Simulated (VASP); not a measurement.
OsI, 2 atoms in the cell. The typed cell holds 2 atoms: a = 3.407 Å, b = 3.407 Å, c = 5.470 Å, α = 90.00°, β = 90.00°, γ = 110.04°. 

- Program: VASP 6.6.1
- Task: single point
- Functional: PBEsol
- Potentials or basis: VASP PAW PBE potentials, release 64 (Os, I)
- Cutoff: 600 eV
- k mesh: 6 × 6 × 4
- Occupations: methfessel-paxton, width 0.1 eV
- Spin: no spin polarisation
- Dipole correction: no
- Further INCAR settings: ALGO = Normal; EDIFF = 1e-06; NBANDS = 14

Potentials or basis: VASP PAW PBE potentials, release 64 (Os, I).

Launch:

```sh
$ cat potpaw_PBE.64/Os/POTCAR potpaw_PBE.64/I/POTCAR > POTCAR
$ mpirun -np 1 vasp_std > vasp.out
```

Hardware: 1 thread of Intel(R) Xeon(R) Processor (Emerald Rapids), on a shared host.

Estimate the wall time of this run.

Wall time 79 s on 1 thread of Intel(R) Xeon(R) Processor (Emerald Rapids), on a shared host, peak memory 0.24 GiB. Counts: scf iterations 12, k points 76.
